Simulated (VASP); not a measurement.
Write the native input for VASP 6.6.1 that does the following.

```
Task                   : single point
Functional             : PBE
Potentials or basis    : VASP PAW PBE potentials, release 64 (Al, B, Sb)
Cutoff                 : 500 eV
k mesh                 : 5 × 5 × 2
Occupations            : gaussian, width 0.2 eV
Spin                   : no spin polarisation
Dipole correction      : no
Further INCAR settings : ALGO = Normal; EDIFF = 1e-06; NBANDS = 20
```

The structure of Al3BSb2 lies in POSCAR:

```
Al3BSb2
1.0
    2.6733898030     -2.6773656731      0.0000000000
    2.6733898030      2.6773656731      0.0000000000
    0.0000000000      0.0000000000      8.7675056937
Al B Sb
3 1 2
Direct
    0.0000000000      0.0000000000      0.0000000000
    0.0000000000      0.5000000000      0.5000000000
    0.5000000000      0.0000000000      0.5000000000
    0.5000000000      0.5000000000      0.0000000000
    0.5000000000      0.5000000000      0.2537970861
    0.5000000000      0.5000000000      0.7462029139
```

The cell was generated, and may not be a known phase.

One way to write it, as run:

INCAR

```
PREC     = Accurate       # precision mode
ENCUT    = 500            # plane-wave cutoff, eV
EDIFF    = 1E-6           # SCF threshold, eV
ISMEAR   = 0              # smearing method
SIGMA    = 0.2            # smearing width, eV
LREAL    = F              # projectors in reciprocal space
LASPH    = T              # aspherical terms in the spheres
NELM     = 120            # most SCF steps
ALGO     = Normal         # electronic algorithm
ISIF     = 2              # what is computed and relaxed
LWAVE    = F              # write WAVECAR
LCHARG   = F              # write CHGCAR
GGA      = PE             # functional
NBANDS   = 20             # bands
GGA_COMPAT= F
```

KPOINTS

```
regular mesh
0
Gamma
  5 5 2
```

Potentials or basis: VASP PAW PBE potentials, release 64 (Al, B, Sb).

The run is started by

```bash
$ cat potpaw_PBE.64/Al/POTCAR potpaw_PBE.64/B/POTCAR potpaw_PBE.64/Sb/POTCAR > POTCAR
$ mpirun -np 1 vasp_std > vasp.out
```

It gave:

```
Pressure               : 0.3 GPa
Largest force          : 0.021 eV/Å
Band gap on the k mesh : zero (bands 11 and 12 overlap by 2.22 eV)
```

Caveat: spin-orbit coupling is left out, which moves the levels of the heavy elements.

Run time: 28 s on 1 thread of Intel Xeon 8481C (shared host), peak memory 0.23 GiB.
